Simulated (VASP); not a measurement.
# Nb (Fd-3m) in VASP: relaxation of cell and atoms with PBE

Aim: the relaxation of cell and atoms of Nb with PBE.

All numbers are computed with VASP 6.6.1; they aren't measurements. Logs are shortened: lines on timing, memory, paths and dates and some standing lists are left out, and cuts for length are marked.

### 1 The cell of the first run

It takes space group Fd-3m (No. 227, cubic). The conventional cell has a = 6.439 Å, b = 6.439 Å, c = 6.439 Å, α = 90.00°, β = 90.00°, γ = 90.00°. Within 3.7 Å of Nb (site symmetry -43m) lie 4 Nb at 2.79 Å.

This isn't the form of Nb at room conditions, which is bcc.

### 2 Relaxation of cell and atoms, PBE

File INCAR:

```
  ALGO = Normal
  EDIFF = 1E-6
  EDIFFG = -0.005
  ENCUT = 600
  GGA = PE
  IBRION = 2
  ISIF = 3
  ISMEAR = -1
  LASPH = T
  LCHARG = F
  LREAL = F
  LWAVE = F
  NELM = 80
  NSW = 100
  PREC = Accurate
  SIGMA = 0.08
```

File KPOINTS:

```
k-points
0
Gamma
  11 11 11
```

File POSCAR:

```
Nb
1.0
    0.0000000000      3.2195088072      3.2195088072
    3.2195088072      0.0000000000      3.2195088072
    3.2195088072      3.2195088072      0.0000000000
Nb
2
Direct
    0.0000000000      0.0000000000      0.0000000000
    0.2500000000      0.2500000000      0.2500000000
```

Potentials or basis: VASP PAW PBE potentials, release 64 (Nb_sv).

Launch:

```sh
cat potpaw_PBE.64/Nb_sv/POTCAR > POTCAR
mpirun -np 1 vasp_std > vasp.out
```

OUTCAR:

```text
EDIFF = 1E-6
   EDIFFG = -0.005
   ENCUT = 600
   GGA = PE
   IBRION = 2
   ISIF = 3
   ISMEAR = -1
   LASPH = T
   LREAL = F
   NELM = 80
   NSW = 100
   PREC = Accurate

 ion  position               nearest neighbor table
   1  0.000  0.000  0.000-   2 2.79   2 2.79   2 2.79   2 2.79
   2  0.250  0.250  0.250-   1 2.79   1 2.79   1 2.79   1 2.79

  LATTYP: Found a face centered cubic cell.
 ALAT       =     6.4390176144

  Lattice vectors:

 A1 = (   0.0000000000,   3.2195088072,   3.2195088072)
 A2 = (   3.2195088072,   0.0000000000,   3.2195088072)
 A3 = (   3.2195088072,   3.2195088072,   0.0000000000)

Analysis of symmetry for initial positions (statically):
=====================================================================
 Subroutine PRICEL returns:
 Original cell was already a primitive cell.

 Routine SETGRP: Setting up the symmetry group for a
 face centered cubic supercell.

 Subroutine GETGRP returns: Found 48 space group operations
 (whereof 24 operations were pure point group operations)
 out of a pool of 48 trial point group operations.

The static configuration has the point symmetry T_d .
 The point group associated with its full space group is O_h .

Analysis of symmetry for dynamics (positions and initial velocities):
=====================================================================
 Subroutine PRICEL returns:
 Original cell was already a primitive cell.

 Routine SETGRP: Setting up the symmetry group for a
 face centered cubic supercell.

 Subroutine GETGRP returns: Found 48 space group operations
 (whereof 24 operations were pure point group operations)
 out of a pool of 48 trial point group operations.

The dynamic configuration has the point symmetry T_d .
 The point group associated with its full space group is O_h .

 Subroutine INISYM returns: Found 48 space group operations
 (whereof 24 operations are pure point group operations),
 and found     1 'primitive' translations

----------------------------------------------------------------------------------------

                                     Primitive cell

  volume of cell :      66.7419

  direct lattice vectors                    reciprocal lattice vectors
     0.000000000  3.219508807  3.219508807    -0.155303194  0.155303194  0.155303194
     3.219508807  0.000000000  3.219508807     0.155303194 -0.155303194  0.155303194
     3.219508807  3.219508807  0.000000000     0.155303194  0.155303194 -0.155303194

  length of vectors
     4.553073019  4.553073019  4.553073019     0.268993022  0.268993022  0.268993022

  position of ions in fractional coordinates (direct lattice)
     0.000000000  0.000000000  0.000000000
     0.250000000  0.250000000  0.250000000

  ion indices of the primitive-cell ions
   primitive index   ion index
                 1           1
                 2           2

----------------------------------------------------------------------------------------

 KPOINTS: k-points

Automatic generation of k-mesh.
 Grid dimensions read from file:
 generate k-points for:   11   11   11

 Generating k-lattice:

  Cartesian coordinates                     Fractional coordinates (reciprocal lattice)
    -0.014118472  0.014118472  0.014118472     0.090909091  0.000000000  0.000000000
     0.014118472 -0.014118472  0.014118472     0.000000000  0.090909091  0.000000000
     0.014118472  0.014118472 -0.014118472     0.000000000  0.000000000  0.090909091

  Length of vectors
     0.024453911  0.024453911  0.024453911

  Shift w.r.t. Gamma in fractional coordinates (k-lattice)
     0.000000000  0.000000000  0.000000000

 Subroutine IBZKPT returns following result:
 ===========================================

 Found     56 irreducible k-points:

 Following reciprocal coordinates:
            Coordinates               Weight
  0.000000  0.000000  0.000000      1.000000
  0.090909  0.000000  0.000000      8.000000
  0.181818  0.000000  0.000000      8.000000
  0.272727  0.000000  0.000000      8.000000
  0.363636  0.000000  0.000000      8.000000
  0.454545  0.000000  0.000000      8.000000
[... 16 lines left out ...]
 -0.272727  0.181818  0.000000     24.000000
 -0.181818  0.181818  0.000000     12.000000
 [... further k-points ...]
   k-points           NKPTS =     56   k-points in BZ     NKDIM =     56   number of bands    NBANDS=     17
   number of dos      NEDOS =    301   number of ions     NIONS =      2
   total plane-waves  NPLWV =  46656
   dimension x,y,z NGX =    36 NGY =   36 NGZ =   36
   dimension x,y,z NGXF=    72 NGYF=   72 NGZF=   72
   ions per type =               2
   NGX,Y,Z   is equivalent  to a cutoff of  13.14, 13.14, 13.14 a.u.
   NGXF,Y,Z  is equivalent  to a cutoff of  26.29, 26.29, 26.29 a.u.
 SYSTEM =  unknown system
   PREC   = accura    normal or accurate (medium, high low for compatibility)
   ISTART =      0    job   : 0-new  1-cont  2-samecut
   ICHARG =      2    charge: 1-file 2-atom 10-const
   ISPIN  =      1    spin polarized calculation?
   LNONCOLLINEAR =      F non collinear calculations
   LSORBIT =      F    spin-orbit coupling
   LASPH  =      T    aspherical Exc in radial PAW
   ENCUT  =  600.0 eV  44.10 Ry    6.64 a.u.   9.09  9.09  9.09*2*pi/ulx,y,z
   NELM   =     80;   NELMIN=  2; NELMDL= -5     # of ELM steps
   EDIFF  = 0.1E-05   stopping-criterion for ELM
   LREAL  =      F    real-space projection
   EDIFFG = -.5E-02   stopping-criterion for IOM
   NSW    =    100    number of steps for IOM
   IBRION =      2    ionic relax: 0-MD 1-quasi-New 2-CG
   NFREE  =      1    steps in history (QN), initial steepest desc. (CG)
   ISIF   =      3    stress and relaxation
   ISYM   =      2    0-nonsym 1-usesym 2-fastsym
   POTIM  = 0.5000    time-step for ionic-motion
   TEBEG  =    0.0;   TEEND  =   0.0 temperature during run
   PSTRESS=    0.0 pullay stress
   NELECT =      26.0000    total number of electrons
   NUPDOWN=      -1.0000    fix difference up-down
   EMIN   =  10.00;   EMAX   =-10.00  energy-range for DOS
   EFERMI =   0.00;   METHOD = LEGACY
   ISMEAR =    -1;   SIGMA  =   0.08  broadening in eV -4-tet -1-fermi 0-gaus
   EFERMI_NEDOS =   21; number of points for ismear=-14 and -15
   IALGO  =     38    algorithm
   IMIX   =      4    mixing-type and parameters
     AMIX     =   0.40;   BMIX     =  1.00
     AMIX_MAG =   1.60;   BMIX_MAG =  1.00
  volume/ion in A,a.u.               =      33.37       225.20
  Fermi-wavevector in a.u.,A,eV,Ry     =   1.195638  2.259428 19.450208  1.429550
  Thomas-Fermi vector in A             =   2.331598
   LORBIT       =      0    0 simple, 1 ext, 2 COOP (PROOUT), +10 PAW based schemes
   GGA     = PE    functional components
   LHFCALC =     F    Hartree Fock is set to
   AEXX    =    0.0000 exact exchange contribution
   IVDW    =     0    specifies the selected vdW correction
   LEPSILON=     F    determine dielectric tensor
   LRPA    =     F    only Hartree local field effects (RPA)
 conjugate gradient relaxation of ions
 non-spin polarized calculation
  energy-cutoff  :      600.00
  volume of cell :       66.74
 maximum number of plane-waves:      2247
   NGX = 19   NGY = 19   NGZ = 19

--------------------------------------- Ionic step        1  -------------------------------------------

 number of electron      25.9999997 magnetization

 Free energy of the ion-electron system (eV)
  ---------------------------------------------------
  ext. energy  EPLUGINS =         0.00000000
  ---------------------------------------------------
  free energy    TOTEN  =       -14.80941725 eV

  energy without entropy =      -14.70158124  energy(sigma->0) =      -14.75549924

 E-fermi :   4.3099     XC(G=0):  -9.1935

 val. band max:        4.3083890611   @ k =  -0.4545   0.2727   0.0909
 cond. band min:       4.3231985858   @ k =  -0.4545   0.1818   0.0000
 fundamental gap:      0.0148095248
 Fermi energy:         4.3098901651

 k-point     1 :       0.0000    0.0000    0.0000
  band No.  band energies     occupation
      1     -50.2510      2.00000
      2     -49.9784      2.00000
      3     -26.4766      2.00000
      4     -26.4766      2.00000
      5     -26.4766      2.00000
      6     -25.9077      2.00000
[... 9 lines left out ...]
     16       5.8570      0.00000
     17       5.8570      0.00000

 k-point     2 :       0.0909    0.0000    0.0000
  band No.  band energies     occupation
      1     -50.2470      2.00000
      2     -49.9826      2.00000
      3     -26.4820      2.00000
      4     -26.4820      2.00000
      5     -26.4755      2.00000
      6     -25.9094      2.00000
[... 9 lines left out ...]
     16       5.8435      0.00000
     17       5.8435      0.00000

 k-point     3 :       0.1818    0.0000    0.0000
  band No.  band energies     occupation
      1     -50.2354      2.00000
      2     -49.9945      2.00000
      3     -26.4960      2.00000
      4     -26.4960      2.00000
      5     -26.4729      2.00000
      6     -25.9135      2.00000
[... 472 lines left out ...]
  FORCE on cell =-STRESS in cart. coord.  units (eV):
  Direction    XX          YY          ZZ          XY          YZ          ZX
  --------------------------------------------------------------------------------------
  -------------------------------------------------------------------------------------
  Total        1.4690587      1.4690587      1.4690587      0.0000000      0.0000000      0.0000000
  in kB       48.5858576     48.5858576     48.5858576      0.0000000      0.0000000      0.0000000
  external PRESSURE =      48.5858576 kB  Pullay stress =       0.0000000 kB

 VOLUME and BASIS-vectors are now :
 -----------------------------------------------------------------------------
  energy-cutoff  :      600.00
  volume of cell :       48.44
      direct lattice vectors                 reciprocal lattice vectors
     0.000000000  2.893365443  2.893365443    -0.172809142  0.172809142  0.172809142
     2.893365443 -0.000000000  2.893365443     0.172809142 -0.172809142  0.172809142
     2.893365443  2.893365443  0.000000000     0.172809142  0.172809142 -0.172809142

 POSITION                                       TOTAL-FORCE (eV/Angst)
 -----------------------------------------------------------------------------------
      5.78673      5.78673      5.78673        -0.000000     -0.000000     -0.000000
      1.44668      1.44668      1.44668         0.000000      0.000000      0.000000
 -----------------------------------------------------------------------------------
    total drift:                                0.000000      0.000000      0.000000

  FREE ENERGIE OF THE ION-ELECTRON SYSTEM (eV)
  ---------------------------------------------------
  free  energy   TOTEN  =       -15.3490203366 eV

  energy  without entropy=      -15.2824387447  energy(sigma->0) =      -15.31572954

--------------------------------------- Ionic step        3  -------------------------------------------

 number of electron      26.0000000 magnetization

 Free energy of the ion-electron system (eV)
  ---------------------------------------------------
  ext. energy  EPLUGINS =         0.00000000
  ---------------------------------------------------
  free energy    TOTEN  =       -15.39542056 eV

  energy without entropy =      -15.32043400  energy(sigma->0) =      -15.35792728

 E-fermi :   6.6905     XC(G=0): -10.3160

 val. band max:        6.6878926033   @ k =  -0.4545   0.1818   0.0909
 cond. band min:       6.6974382615   @ k =  -0.4545   0.1818   0.0000
 fundamental gap:      0.0095456582
 Fermi energy:         6.6905172691

 k-point     1 :       0.0000    0.0000    0.0000
  band No.  band energies     occupation
      1     -47.8129      2.00000
      2     -47.1339      2.00000
      3     -24.2063      2.00000
      4     -24.2063      2.00000
      5     -24.2063      2.00000
      6     -23.0930      2.00000
[... 9 lines left out ...]
     16       8.5948      0.00000
     17       8.5948      0.00000

 k-point     2 :       0.0909    0.0000    0.0000
  band No.  band energies     occupation
      1     -47.8030      2.00000
      2     -47.1446      2.00000
      3     -24.2180      2.00000
      4     -24.2180      2.00000
      5     -24.2060      2.00000
      6     -23.0934      2.00000
[... 9 lines left out ...]
     16       8.5668      0.00000
     17       8.5668      0.00000

 k-point     3 :       0.1818    0.0000    0.0000
  band No.  band energies     occupation
      1     -47.7746      2.00000
      2     -47.1748      2.00000
      3     -24.2483      2.00000
      4     -24.2483      2.00000
      5     -24.2056      2.00000
      6     -23.0939      2.00000
[... 438 lines left out ...]
  --------------------------------------------------------------------------------------
  -------------------------------------------------------------------------------------
  Total        0.0062981      0.0062981      0.0062981      0.0000000      0.0000000      0.0000000
  in kB        0.1953485      0.1953485      0.1953485      0.0000000      0.0000000      0.0000000
  external PRESSURE =       0.1953485 kB  Pullay stress =       0.0000000 kB

 VOLUME and BASIS-vectors are now :
 -----------------------------------------------------------------------------
  energy-cutoff  :      600.00
  volume of cell :       51.66
      direct lattice vectors                 reciprocal lattice vectors
     0.000000000  2.955930615  2.955930615    -0.169151467  0.169151467  0.169151467
     2.955930615 -0.000000000  2.955930615     0.169151467 -0.169151467  0.169151467
     2.955930615  2.955930615  0.000000000     0.169151467  0.169151467 -0.169151467

 POSITION                                       TOTAL-FORCE (eV/Angst)
 -----------------------------------------------------------------------------------
      0.00000      0.00000      0.00000        -0.000000      0.000000     -0.000000
      1.47797      1.47797      1.47797         0.000000     -0.000000      0.000000
 -----------------------------------------------------------------------------------
    total drift:                                0.000000      0.000000      0.000000

  FREE ENERGIE OF THE ION-ELECTRON SYSTEM (eV)
  ---------------------------------------------------
  free  energy   TOTEN  =       -15.3954205555 eV

  energy  without entropy=      -15.3204339968  energy(sigma->0) =      -15.35792728

 reached required accuracy - stopping structural energy minimisation
```

It took 83 s on 1 thread of Intel Xeon 6975P-C (Granite Rapids), shared host; peak memory 0.25 GiB.

What came out:

- Free energy: -15.3954 eV
- Relaxed volume: 25.83 Å³/atom
- Relaxed cell: a = 4.180 Å, b = 4.180 Å, c = 4.180 Å, α = 60.00°, β = 60.00°, γ = 60.00°
- Space group after relaxing (to 0.1 Å): Fd-3m (No. 227)
- Energy gained by relaxing: 293.0 meV/atom
- Ionic steps: 3
- Pressure after relaxing: 0.0 GPa
- Band gap on the k mesh: zero (bands 13 and 14 overlap by 1.02 eV)

Step by step:
```tsv
step	energy change (eV)	largest force (eV/Å)	pressure (GPa)	volume (Å³)
1	0.0000	0.0000	-10.08	66.74
2	-0.5396	0.0000	4.86	48.44
3	-0.5860	0.0000	0.02	51.66
```

Final structure:
```cif
data_structure
_symmetry_space_group_name_H-M 'P 1'
_symmetry_Int_Tables_number 1
_cell_length_a 4.1803
_cell_length_b 4.1803
_cell_length_c 4.1803
_cell_angle_alpha 60.000
_cell_angle_beta 60.000
_cell_angle_gamma 60.000
_cell_volume 51.66
loop_
_atom_site_label
_atom_site_type_symbol
_atom_site_fract_x
_atom_site_fract_y
_atom_site_fract_z
_atom_site_occupancy
Nb1 Nb 0.00000 0.00000 0.00000 1
Nb2 Nb 0.25000 0.25000 0.25000 1
```

Levels at points of the mesh, in eV from the Fermi level:
```csv
k point,band 10,band 11,band 12,band 13,band 14,band 15,band 16,band 17
"(0.00, 0.00, 0.00)",-1.43,-1.43,-0.53,-0.53,-0.53,1.90,1.90,1.90
```

Caveat: the volume moved by over 15 % at a fixed basis, so the end points are rough.
